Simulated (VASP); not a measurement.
# Ge (C2/m) in VASP: relaxation of cell and atoms with PBE

Aim: the relaxation of cell and atoms of Ge with PBE.

Program: VASP 6.6.1. These are calculated values, not measurements. Logs are shortened: lines on timing, memory, paths and dates and some standing lists are left out, and cuts for length are marked.

## Step 1: The cell of the first run

The structure is monoclinic, space group C2/m (No. 12). The conventional cell has a = 6.216 Å, b = 3.502 Å, c = 4.335 Å, α = 90.00°, β = 91.70°, γ = 90.00°. Within 3.2 Å of Ge (site symmetry m) lie 6 Ge at 2.44 to 2.81 Å. Ge (site symmetry 2/m) has 6 Ge at 2.44 to 2.48 Å within 3.2 Å.

The cell was generated, and may not be a known phase.

## Step 2: Relaxation of cell and atoms, PBE

File INCAR:

```
  PREC = Accurate
  ENCUT = 600
  EDIFF = 1E-6
  ISMEAR = 0
  SIGMA = 0.1
  LREAL = False
  LASPH = True
  NELM = 80
  ALGO = Normal
  ISIF = 3
  LWAVE = False
  LCHARG = False
  GGA = PE
  IBRION = 2
  NSW = 90
  EDIFFG = -0.04
```

File KPOINTS:

```
regular mesh
0
Gamma
  6 6 4
```

File POSCAR:

```
Ge
1.0
    3.1077807300     -1.7511398100      0.0000000000
    3.1077807300      1.7511398100      0.0000000000
   -0.1288232000      0.0000000000      4.3330201000
Ge
3
Direct
    0.3176870000      0.3176870000      0.6840320200
    0.6823130000      0.6823130000      0.3159679800
    0.0000000000      0.0000000000      0.0000000000
```

Potentials or basis: VASP PAW PBE potentials, release 64 (Ge_d).

Started as:

```console
cat potpaw_PBE.64/Ge_d/POTCAR > POTCAR
mpirun -np 1 vasp_std > vasp.out
```

OUTCAR:

```text
PREC = Accurate
   ENCUT = 600
   EDIFF = 1E-6
   ISMEAR = 0
   LREAL = False
   LASPH = True
   NELM = 80
   ISIF = 3
   GGA = PE
   IBRION = 2
   NSW = 90
   EDIFFG = -0.04

 ion  position               nearest neighbor table
   1  0.318  0.318  0.684-   3 2.44   3 2.48   3 2.48   2 2.50   2 2.50   2 2.81
   2  0.682  0.682  0.316-   3 2.44   3 2.48   3 2.48   1 2.50   1 2.50   1 2.81
   3  0.000  0.000  0.000-   1 2.44   2 2.44   2 2.48   2 2.48   1 2.48   1 2.48

  LATTYP: Found a base centered monoclinic cell.
 ALAT       =     6.2155614600
 B/A-ratio  =     0.5634695502
 C/A-ratio  =     0.6974325166
 COS(beta)  =    -0.0297174490

  Lattice vectors:

 A1 = (   3.1077807300,  -1.7511398100,   0.0000000000)
 A2 = (   3.1077807300,   1.7511398100,   0.0000000000)
 A3 = (  -0.1288232000,   0.0000000000,   4.3330201000)

Analysis of symmetry for initial positions (statically):
=====================================================================
 Subroutine PRICEL returns:
 Original cell was already a primitive cell.

 Routine SETGRP: Setting up the symmetry group for a
 base centered monoclinic supercell.

 Subroutine GETGRP returns: Found  4 space group operations
 (whereof  4 operations were pure point group operations)
 out of a pool of  4 trial point group operations.

The static configuration has the point symmetry C_2h.

Analysis of symmetry for dynamics (positions and initial velocities):
=====================================================================
 Subroutine PRICEL returns:
 Original cell was already a primitive cell.

 Routine SETGRP: Setting up the symmetry group for a
 base centered monoclinic supercell.

 Subroutine GETGRP returns: Found  4 space group operations
 (whereof  4 operations were pure point group operations)
 out of a pool of  4 trial point group operations.

The dynamic configuration has the point symmetry C_2h.

 Subroutine INISYM returns: Found  4 space group operations
 (whereof  4 operations are pure point group operations),
 and found     1 'primitive' translations

----------------------------------------------------------------------------------------

                                     Primitive cell

  volume of cell :      47.1620

  direct lattice vectors                    reciprocal lattice vectors
     3.107780730 -1.751139810  0.000000000     0.160886511 -0.285528315  0.004783249
     3.107780730  1.751139810  0.000000000     0.160886511  0.285528315  0.004783249
    -0.128823200  0.000000000  4.333020100     0.000000000  0.000000000  0.230785913

  length of vectors
     3.567182600  3.567182600  4.334934671     0.327770908  0.327770908  0.230785913

  position of ions in fractional coordinates (direct lattice)
     0.317687000  0.317687000  0.684032020
     0.682313000  0.682313000  0.315967980
     0.000000000  0.000000000  0.000000000

  ion indices of the primitive-cell ions
   primitive index   ion index
                 1           1
                 2           2
                 3           3

----------------------------------------------------------------------------------------

 KPOINTS: regular mesh

Automatic generation of k-mesh.
 Grid dimensions read from file:
 generate k-points for:    6    6    4

 Generating k-lattice:

  Cartesian coordinates                     Fractional coordinates (reciprocal lattice)
     0.026814419 -0.047588053  0.000797208     0.166666667  0.000000000  0.000000000
     0.026814419  0.047588053  0.000797208     0.000000000  0.166666667  0.000000000
     0.000000000  0.000000000  0.057696478     0.000000000  0.000000000  0.250000000

  Length of vectors
     0.054628485  0.054628485  0.057696478

  Shift w.r.t. Gamma in fractional coordinates (k-lattice)
     0.000000000  0.000000000  0.000000000

 Subroutine IBZKPT returns following result:
 ===========================================

 Found     47 irreducible k-points:

 Following reciprocal coordinates:
            Coordinates               Weight
  0.000000  0.000000  0.000000      1.000000
  0.166667  0.000000 -0.000000      4.000000
  0.333333  0.000000 -0.000000      4.000000
  0.500000  0.000000  0.000000      2.000000
  0.166667  0.166667 -0.000000      2.000000
  0.333333  0.166667  0.000000      4.000000
[... 16 lines left out ...]
 -0.333333  0.166667  0.250000      4.000000
 -0.166667  0.166667  0.250000      4.000000
 [... further k-points ...]
   k-points           NKPTS =     47   k-points in BZ     NKDIM =     47   number of bands    NBANDS=     25
   number of dos      NEDOS =    301   number of ions     NIONS =      3
   total plane-waves  NPLWV =  28224
   dimension x,y,z NGX =    28 NGY =   28 NGZ =   36
   dimension x,y,z NGXF=    56 NGYF=   56 NGZF=   72
   ions per type =               3
   NGX,Y,Z   is equivalent  to a cutoff of  13.05, 13.05, 13.81 a.u.
   NGXF,Y,Z  is equivalent  to a cutoff of  26.10, 26.10, 27.61 a.u.
 SYSTEM =  unknown system
   PREC   = accura    normal or accurate (medium, high low for compatibility)
   ISTART =      0    job   : 0-new  1-cont  2-samecut
   ICHARG =      2    charge: 1-file 2-atom 10-const
   ISPIN  =      1    spin polarized calculation?
   LNONCOLLINEAR =      F non collinear calculations
   LSORBIT =      F    spin-orbit coupling
   LASPH  =      T    aspherical Exc in radial PAW
   ENCUT  =  600.0 eV  44.10 Ry    6.64 a.u.   7.12  7.12  8.66*2*pi/ulx,y,z
   NELM   =     80;   NELMIN=  2; NELMDL= -5     # of ELM steps
   EDIFF  = 0.1E-05   stopping-criterion for ELM
   LREAL  =      F    real-space projection
   EDIFFG = -.4E-01   stopping-criterion for IOM
   NSW    =     90    number of steps for IOM
   IBRION =      2    ionic relax: 0-MD 1-quasi-New 2-CG
   NFREE  =      1    steps in history (QN), initial steepest desc. (CG)
   ISIF   =      3    stress and relaxation
   ISYM   =      2    0-nonsym 1-usesym 2-fastsym
   POTIM  = 0.5000    time-step for ionic-motion
   TEBEG  =    0.0;   TEEND  =   0.0 temperature during run
   PSTRESS=    0.0 pullay stress
   NELECT =      42.0000    total number of electrons
   NUPDOWN=      -1.0000    fix difference up-down
   EMIN   =  10.00;   EMAX   =-10.00  energy-range for DOS
   EFERMI =   0.00;   METHOD = LEGACY
   ISMEAR =     0;   SIGMA  =   0.10  broadening in eV -4-tet -1-fermi 0-gaus
   EFERMI_NEDOS =   21; number of points for ismear=-14 and -15
   IALGO  =     38    algorithm
   IMIX   =      4    mixing-type and parameters
     AMIX     =   0.40;   BMIX     =  1.00
     AMIX_MAG =   1.60;   BMIX_MAG =  1.00
  volume/ion in A,a.u.               =      15.72       106.09
  Fermi-wavevector in a.u.,A,eV,Ry     =   1.575049  2.976410 33.753036  2.480778
  Thomas-Fermi vector in A             =   2.676091
   LORBIT       =      0    0 simple, 1 ext, 2 COOP (PROOUT), +10 PAW based schemes
   GGA     = PE    functional components
   LHFCALC =     F    Hartree Fock is set to
   AEXX    =    0.0000 exact exchange contribution
   IVDW    =     0    specifies the selected vdW correction
   LEPSILON=     F    determine dielectric tensor
   LRPA    =     F    only Hartree local field effects (RPA)
 conjugate gradient relaxation of ions
 non-spin polarized calculation
 Gauss-broadening in eV      SIGMA  =   0.10
  energy-cutoff  :      600.00
  volume of cell :       47.16
 maximum number of plane-waves:      1587
   NGX = 15   NGY = 15   NGZ = 17

--------------------------------------- Ionic step        1  -------------------------------------------

 number of electron      42.0000006 magnetization

 Free energy of the ion-electron system (eV)
  ---------------------------------------------------
  ext. energy  EPLUGINS =         0.00000000
  ---------------------------------------------------
  free energy    TOTEN  =       -11.84160008 eV

  energy without entropy =      -11.83761897  energy(sigma->0) =      -11.83960952

------------------------ aborting loop because EDIFF is reached ----------------------------------------

  FORCE on cell =-STRESS in cart. coord.  units (eV):
  Direction    XX          YY          ZZ          XY          YZ          ZX
  --------------------------------------------------------------------------------------
  -------------------------------------------------------------------------------------
  Total        8.0175252      9.0994656      8.5486514      0.0000000      0.0000000      1.1353966
  in kB      272.3698461    309.1253195    290.4131651      0.0000000      0.0000000     38.5714765
  external PRESSURE =     290.6361102 kB  Pullay stress =       0.0000000 kB
[... 92 lines left out ...]
  FREE ENERGIE OF THE ION-ELECTRON SYSTEM (eV)
  ---------------------------------------------------
  free  energy   TOTEN  =       -12.7965689129 eV

  energy  without entropy=      -12.7891963488  energy(sigma->0) =      -12.79288263

[... ionic steps 4 to 20 ...]

--------------------------------------- Ionic step       21  -------------------------------------------

 number of electron      42.0000016 magnetization

------------------------ aborting loop because EDIFF is reached ----------------------------------------

  FORCE on cell =-STRESS in cart. coord.  units (eV):
  Direction    XX          YY          ZZ          XY          YZ          ZX
  --------------------------------------------------------------------------------------
  -------------------------------------------------------------------------------------
  Total        0.0323963      0.2858643     -0.0377445      0.0000000      0.0000000     -0.0822038
  in kB        0.8748214      7.7193955     -1.0192407      0.0000000      0.0000000     -2.2198063
  external PRESSURE =       2.5249920 kB  Pullay stress =       0.0000000 kB
[... 59 lines left out ...]
  energy  without entropy=      -12.8138934934  energy(sigma->0) =      -12.81645088

--------------------------------------- Ionic step       23  -------------------------------------------

 number of electron      42.0000014 magnetization

 Free energy of the ion-electron system (eV)
  ---------------------------------------------------
  ext. energy  EPLUGINS =         0.00000000
  ---------------------------------------------------
  free energy    TOTEN  =       -12.82086605 eV

  energy without entropy =      -12.81588718  energy(sigma->0) =      -12.81837661

 E-fermi :   5.7677     XC(G=0): -10.9358

 val. band max:        5.7070700891   @ k =   0.3333   0.1667   0.2500
 cond. band min:       5.9303971335   @ k =   0.1667   0.0000   0.5000
 fundamental gap:      0.2233270444
 Fermi energy:         5.7677230168

 k-point     1 :       0.0000    0.0000    0.0000
  band No.  band energies     occupation
      1     -18.7235      2.00000
      2     -18.7231      2.00000
      3     -18.5897      2.00000
      4     -18.5881      2.00000
      5     -18.5781      2.00000
      6     -18.5778      2.00000
[... 661 lines left out ...]
     24      11.1868      0.00000
     25      11.7718      0.00000

 [... further k-points ...]

------------------------ aborting loop because EDIFF is reached ----------------------------------------

  FORCE on cell =-STRESS in cart. coord.  units (eV):
  Direction    XX          YY          ZZ          XY          YZ          ZX
  --------------------------------------------------------------------------------------
  -------------------------------------------------------------------------------------
  Total        0.0955550      0.1105898      0.0387468      0.0000000      0.0000000     -0.0142354
  in kB        2.5741552      2.9791773      1.0438004      0.0000000      0.0000000     -0.3834868
  external PRESSURE =       2.1990443 kB  Pullay stress =       0.0000000 kB
[... 18 lines left out ...]
  FREE ENERGIE OF THE ION-ELECTRON SYSTEM (eV)
  ---------------------------------------------------
  free  energy   TOTEN  =       -12.8208660514 eV

  energy  without entropy=      -12.8158871775  energy(sigma->0) =      -12.81837661

 reached required accuracy - stopping structural energy minimisation
```

It took 5.8 min on 1 thread of Intel Xeon 6975P-C (Granite Rapids), shared host; peak memory 0.2 GiB.

What came out:

* Free energy: -12.8209 eV
* Relaxed volume: 19.82 Å³/atom
* Relaxed cell: a = 3.820 Å, b = 3.820 Å, c = 4.711 Å, α = 89.97°, β = 89.97°, γ = 59.91°
* Space group after relaxing (to 0.1 Å): Pm-3m (No. 221)
* Energy gained by relaxing: 326.4 meV/atom
* Ionic steps: 23
* Pressure after relaxing: 0.2 GPa
* Largest force after relaxing: 0.035 eV/Å
* Band gap on the k mesh: zero (bands 21 and 22 overlap by 3.21 eV)

Forces on the atoms (eV/Å):
```
Ge  -0.026  0.000  0.023
Ge   0.026  0.000 -0.023
Ge   0.000  0.000  0.000
```

The path:
```
step  energy change (eV)  largest force (eV/Å)  pressure (GPa)  volume (Å³)
   1              0.0000                0.7406           29.06        47.16
   2             -0.7146                0.0575           -7.11        69.41
   3             -0.9550                0.1330            0.12        59.93
   4             -0.9551                0.1251           -0.17        60.20
   5             -0.9572                0.1215           -0.22        60.14
   6             -0.9616                0.1243           -0.04        59.95
   7             -0.9604                0.1187            0.29        59.56
   8             -0.9628                0.1285           -0.02        59.80
   9             -0.9645                0.1208           -0.08        59.74
  10             -0.9688                0.0979            0.24        59.59
  11             -0.9716                0.0303            0.56        59.27
  12             -0.9717                0.0487            0.49        59.34
  13             -0.9741                0.0220            0.25        59.60
  14             -0.9747                0.0267           -0.06        59.93
  15             -0.9748                0.0218           -0.28        59.89
  16             -0.9747                0.0141            0.08        59.75
  17             -0.9748                0.0206           -0.43        59.85
  18             -0.9748                0.0150           -0.26        59.80
  19             -0.9757                0.0180           -0.01        59.63
  20             -0.9763                0.0238            0.24        59.43
  21             -0.9764                0.0286            0.25        59.33
  22             -0.9774                0.0295            0.45        59.37
  23             -0.9793                0.0348            0.22        59.47
```

Final structure:
```yaml
crystal:
  lattice:
    - [3.30917, -1.90713, 0.05007]
    - [3.30917, 1.90713, 0.05007]
    - [-0.06880, 0.00000, 4.71090]
  atoms:
    - { symbol: Ge, position: [0.33457, 0.33457, 0.66571] }
    - { symbol: Ge, position: [0.66543, 0.66543, 0.33429] }
    - { symbol: Ge, position: [0.00000, 0.00000, 0.00000] }
```

Levels at points of the mesh, in eV from the Fermi level:
```
           k point  band 19  band 20  band 21  band 22  band 23  band 24
(0.00, 0.00, 0.00)     0.75     0.78     0.83     0.83     2.63     2.66
(0.50, 0.00, 0.00)    -2.38    -2.31    -1.66    -1.65     3.37     4.27
(0.50, 0.50, 0.00)    -2.39    -2.29    -1.68    -1.63     3.38     4.30
(0.00, 0.00, 0.50)     0.44     0.55     0.57     2.96     2.99     3.02
(0.50, 0.00, 0.50)    -5.40    -0.60    -0.55     0.30     0.31     6.20
(0.50, 0.50, 0.50)    -5.40    -0.57    -0.54     0.32     0.33     6.17
```

Caveat: the k points lie up to 0.33 Å⁻¹ apart in the final cell, too coarse for converged energies and pressures of a metal; the volume moved by over 15 % at a fixed basis, so the end points are rough.

The gap in the log of VASP goes by the Fermi energy; the results here count the filled bands.